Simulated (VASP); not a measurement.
# Si8W3 (a cell with a defect) in VASP: notebook, part 2 of 2

VASP 6.6.1. Earlier steps stand in the parts before.

### Step 4. Relaxation of the atoms, PBE

File INCAR:

```
SYSTEM = Si8W3
  PREC = Accurate
  ENCUT = 520
  EDIFF = 1E-7
  ISMEAR = 1
  SIGMA = 0.1
  LREAL = .False.
  LASPH = .True.
  NELM = 100
  ALGO = Normal
  ISIF = 2
  LWAVE = .False.
  LCHARG = .False.
  GGA = PE
  IBRION = 2
  NSW = 90
  EDIFFG = -0.02
```

File KPOINTS:

```
Automatic mesh
0
Gamma
  4 4 3
  0 0 0
```

File POSCAR:

```
Si8W3
1.0
    3.2292007300      3.2292007300      0.0000000000
   -3.2292007300      3.2292007300      0.0000000000
    0.0000000000      0.0000000000      7.8679106400
Si W
8 3
Direct
    0.0000000000      0.0000000000      0.3345207100
    0.0000000000      0.5000000000      0.8345207100
    0.5000000000      0.0000000000      0.8345207100
    0.5000000000      0.5000000000      0.3345207100
    0.0000000000      0.0000000000      0.6654792900
    0.0000000000      0.5000000000      0.1654792900
    0.5000000000      0.0000000000      0.1654792900
    0.5000000000      0.5000000000      0.6654792900
    0.0000000000      0.0000000000      0.0000000000
    0.0000000000      0.5000000000      0.5000000000
    0.5000000000      0.5000000000      0.0000000000
```

Potentials or basis: VASP PAW PBE potentials, release 64 (Si, W_sv).

Launch:

```bash
> cat potpaw_PBE.64/Si/POTCAR potpaw_PBE.64/W_sv/POTCAR > POTCAR
> mpirun -np 1 vasp_std > vasp.out
```

OUTCAR:

```text
SYSTEM = Si8W3
   PREC = Accurate
   ENCUT = 520
   EDIFF = 1E-7
   ISMEAR = 1
   LREAL = .False.
   LASPH = .True.
   NELM = 100
   ISIF = 2
   GGA = PE
   IBRION = 2
   NSW = 90
   EDIFFG = -0.02

 ion  position               nearest neighbor table
   1  0.000  0.000  0.335-   5 2.60  10 2.63  10 2.63   9 2.63   7 2.64   6 2.64   6 2.64   7 2.64

   2  0.000  0.500  0.835-   6 2.60   9 2.63  11 2.63   9 2.63  11 2.63  10 2.63   5 2.64   8 2.64
                             8 2.64   5 2.64
   3  0.500  0.000  0.835-   7 2.60   9 2.63  11 2.63  11 2.63   9 2.63   8 2.64   5 2.64   5 2.64
                             8 2.64
   4  0.500  0.500  0.335-   8 2.60  10 2.63  10 2.63  11 2.63   6 2.64   7 2.64   6 2.64   7 2.64

   5  0.000  0.000  0.665-   1 2.60  10 2.63  10 2.63   9 2.63   3 2.64   2 2.64   2 2.64   3 2.64

   6  0.000  0.500  0.165-   2 2.60   9 2.63  11 2.63   9 2.63  11 2.63  10 2.63   1 2.64   4 2.64
                             4 2.64   1 2.64
   7  0.500  0.000  0.165-   3 2.60   9 2.63  11 2.63  11 2.63   9 2.63   4 2.64   1 2.64   1 2.64
                             4 2.64
   8  0.500  0.500  0.665-   4 2.60  10 2.63  10 2.63  11 2.63   2 2.64   3 2.64   2 2.64   3 2.64

   9  0.000  0.000  0.000-   2 2.63   3 2.63   6 2.63   7 2.63   2 2.63   6 2.63   3 2.63   7 2.63
                             1 2.63   5 2.63  11 3.23  11 3.23  11 3.23  11 3.23
  10  0.000  0.500  0.500-   1 2.63   4 2.63   5 2.63   8 2.63   1 2.63   5 2.63   4 2.63   8 2.63
                             6 2.63   2 2.63
  11  0.500  0.500  0.000-   2 2.63   3 2.63   6 2.63   7 2.63   3 2.63   7 2.63   2 2.63   6 2.63
                             4 2.63   8 2.63   9 3.23   9 3.23   9 3.23   9 3.23

  LATTYP: Found a simple tetragonal cell.
 ALAT       =     4.5667794680
 C/A-ratio  =     1.7228575838

  Lattice vectors:

 A1 = (   3.2292007300,   3.2292007300,   0.0000000000)
 A2 = (  -3.2292007300,   3.2292007300,   0.0000000000)
 A3 = (   0.0000000000,   0.0000000000,   7.8679106400)

Analysis of symmetry for initial positions (statically):
=====================================================================
 Subroutine PRICEL returns:
 Original cell was already a primitive cell.

 Routine SETGRP: Setting up the symmetry group for a
 simple tetragonal supercell.

 Subroutine GETGRP returns: Found 16 space group operations
[... 139 lines left out ...]
   ISMEAR =     1;   SIGMA  =   0.10  broadening in eV -4-tet -1-fermi 0-gaus
   EFERMI_NEDOS =   21; number of points for ismear=-14 and -15
   IALGO  =     38    algorithm
   IMIX   =      4    mixing-type and parameters
     AMIX     =   0.40;   BMIX     =  1.00
     AMIX_MAG =   1.60;   BMIX_MAG =  1.00
  volume/ion in A,a.u.               =      14.92       100.67
  Fermi-wavevector in a.u.,A,eV,Ry     =   1.255429  2.372417 21.444177  1.576103
  Thomas-Fermi vector in A             =   2.389186
   LORBIT       =      0    0 simple, 1 ext, 2 COOP (PROOUT), +10 PAW based schemes
   GGA     = PE    functional components
   LHFCALC =     F    Hartree Fock is set to
   AEXX    =    0.0000 exact exchange contribution
   IVDW    =     0    specifies the selected vdW correction
   LEPSILON=     F    determine dielectric tensor
   LRPA    =     F    only Hartree local field effects (RPA)
 conjugate gradient relaxation of ions
 non-spin polarized calculation
 Methfessel and Paxton  Order N= 1 SIGMA  =   0.10
  energy-cutoff  :      520.00
  volume of cell :      164.09
 maximum number of plane-waves:      4451
 NGX is ok and might be reduce to    36

--------------------------------------- Ionic step        1  -------------------------------------------

 number of electron      73.9999996 magnetization

 Free energy of the ion-electron system (eV)
  ---------------------------------------------------
  ext. energy  EPLUGINS =         0.00000000
  ---------------------------------------------------
  free energy    TOTEN  =       -83.18689300 eV

  energy without entropy =      -83.18980545  energy(sigma->0) =      -83.18786382

------------------------ aborting loop because EDIFF is reached ----------------------------------------

  FORCE on cell =-STRESS in cart. coord.  units (eV):
  Direction    XX          YY          ZZ          XY          YZ          ZX
  --------------------------------------------------------------------------------------
  -------------------------------------------------------------------------------------
  Total       -2.9929930     -2.9929930     -2.0264479      0.0000000      0.0000000      0.0000000
  in kB      -29.2238063    -29.2238063    -19.7863882      0.0000000      0.0000000      0.0000000
  external PRESSURE =     -26.0780002 kB  Pullay stress =       0.0000000 kB
[... 167 lines left out ...]
--------------------------------------- Ionic step        5  -------------------------------------------

 number of electron      73.9999996 magnetization

 Free energy of the ion-electron system (eV)
  ---------------------------------------------------
  ext. energy  EPLUGINS =         0.00000000
  ---------------------------------------------------
  free energy    TOTEN  =       -83.28268334 eV

  energy without entropy =      -83.28267648  energy(sigma->0) =      -83.28268106

 E-fermi :   9.9516     XC(G=0): -11.7676

 val. band max:        9.9200170845   @ k =   0.5000   0.0000   0.3333
 cond. band min:      10.1879296419   @ k =   0.2500   0.2500   0.0000
 fundamental gap:      0.2679125574
 Fermi energy:         9.9516106562

 k-point     1 :       0.0000    0.0000    0.0000
  band No.  band energies     occupation
      1     -63.7401      2.00000
      2     -63.7264      2.00000
      3     -63.2557      2.00000
      4     -28.1125      2.00000
      5     -28.1125      2.00000
      6     -27.9880      2.00000
[... 591 lines left out ...]
  FREE ENERGIE OF THE ION-ELECTRON SYSTEM (eV)
  ---------------------------------------------------
  free  energy   TOTEN  =       -83.2826833431 eV

  energy  without entropy=      -83.2826764826  energy(sigma->0) =      -83.28268106

 reached required accuracy - stopping structural energy minimisation
```

OSZICAR:

```text
N       E                     dE             d eps       ncg     rms          rms(c)
DAV:   1     0.639606365368E+03    0.63961E+03   -0.37477E+04  1160   0.165E+03
DAV:   2    -0.448409507217E+02   -0.68445E+03   -0.66961E+03  1196   0.440E+02
DAV:   3    -0.848818345281E+02   -0.40041E+02   -0.39268E+02  1316   0.944E+01
[... 42 lines left out ...]
DAV:   1    -0.832826761611E+02   -0.50063E-04   -0.24291E-03  1088   0.167E-01    0.264E-02
DAV:   2    -0.832826845738E+02   -0.84127E-05   -0.11520E-04  1264   0.409E-02    0.973E-03
DAV:   3    -0.832826837588E+02    0.81502E-06   -0.82379E-06  1312   0.126E-02    0.600E-03
DAV:   4    -0.832826833572E+02    0.40158E-06   -0.27013E-06  1204   0.686E-03    0.231E-03
DAV:   5    -0.832826833431E+02    0.14114E-07   -0.36245E-07  1076   0.246E-03
   5 F= -.83282683E+02 E0= -.83282681E+02  d E =-.620606E-03
```

CONTCAR:

```text
Si8W3
   1.00000000000000
     3.2292007300000001    3.2292007300000001    0.0000000000000000
    -3.2292007300000001    3.2292007300000001    0.0000000000000000
     0.0000000000000000    0.0000000000000000    7.8679106399999998
  Si              W
     8     3
Direct
     0.0000000000000000    0.0000000000000000    0.3408588096222357
     0.0000000000000000    0.5000000000000000    0.8307023825054279
     0.5000000000000000    0.0000000000000000    0.8327505375561129
     0.5000000000000000    0.5000000000000000    0.3408588096222357
     0.0000000000000000    0.0000000000000000    0.6591411903777643
     0.0000000000000000    0.5000000000000000    0.1692976174945721
     0.5000000000000000    0.0000000000000000    0.1672494624438870
     0.5000000000000000    0.5000000000000000    0.6591411903777643
     0.0000000000000000    0.0000000000000000    0.0000000000000000
     0.0000000000000000    0.5000000000000000    0.5000000000000000
     0.5000000000000000    0.5000000000000000    0.0000000000000000

  0.00000000E+00  0.00000000E+00  0.00000000E+00
  0.00000000E+00  0.00000000E+00  0.00000000E+00
  0.00000000E+00  0.00000000E+00  0.00000000E+00
  0.00000000E+00  0.00000000E+00  0.00000000E+00
  0.00000000E+00  0.00000000E+00  0.00000000E+00
  0.00000000E+00  0.00000000E+00  0.00000000E+00
  0.00000000E+00  0.00000000E+00  0.00000000E+00
  0.00000000E+00  0.00000000E+00  0.00000000E+00
  0.00000000E+00  0.00000000E+00  0.00000000E+00
  0.00000000E+00  0.00000000E+00  0.00000000E+00
  0.00000000E+00  0.00000000E+00  0.00000000E+00
```

Wall time 6.2 min (1 thread of Oxide Virtual Turin-like, shared host); peak memory 0.27 GiB.

Results:

* Free energy: -83.2827 eV
* Energy gained by relaxing: 8.7 meV/atom
* Ionic steps: 5
* Pressure after relaxing: -3.1 GPa
* Largest force after relaxing: 0.014 eV/Å
* Band gap on the k mesh: zero (bands 37 and 38 overlap by 0.42 eV)

Forces on the atoms (eV/Å):
```
Si   0.000  0.000 -0.005
Si   0.000  0.000 -0.008
Si   0.000  0.000 -0.014
Si   0.000  0.000 -0.005
Si   0.000  0.000  0.005
Si   0.000  0.000  0.008
Si   0.000  0.000  0.014
Si   0.000  0.000  0.005
W    0.000  0.000  0.000
W    0.000  0.000  0.000
W    0.000  0.000  0.000
```

The path:
```csv
step,energy change (eV),largest force (eV/Å),pressure (GPa)
1,0.0000,0.7679,-2.61
2,-0.0900,0.1969,-3.02
3,-0.0952,0.0651,-3.09
4,-0.0957,0.0276,-3.11
5,-0.0958,0.0144,-3.12
```

Final structure:
```yaml
crystal:
  lattice:
    - [3.22920, 3.22920, 0.00000]
    - [-3.22920, 3.22920, 0.00000]
    - [0.00000, 0.00000, 7.86791]
  atoms:
    - { symbol: Si, position: [0.00000, 0.00000, 0.34086] }
    - { symbol: Si, position: [0.00000, 0.50000, 0.83070] }
    - { symbol: Si, position: [0.50000, 0.00000, 0.83275] }
    - { symbol: Si, position: [0.50000, 0.50000, 0.34086] }
    - { symbol: Si, position: [0.00000, 0.00000, 0.65914] }
    - { symbol: Si, position: [0.00000, 0.50000, 0.16930] }
    - { symbol: Si, position: [0.50000, 0.00000, 0.16725] }
    - { symbol: Si, position: [0.50000, 0.50000, 0.65914] }
    - { symbol: W, position: [0.00000, 0.00000, 0.00000] }
    - { symbol: W, position: [0.00000, 0.50000, 0.50000] }
    - { symbol: W, position: [0.50000, 0.50000, 0.00000] }
```

Caveat: spin-orbit coupling is left out, which moves the levels of the heavy elements.

The gap in the log of VASP goes by the Fermi energy; the results here count the filled bands.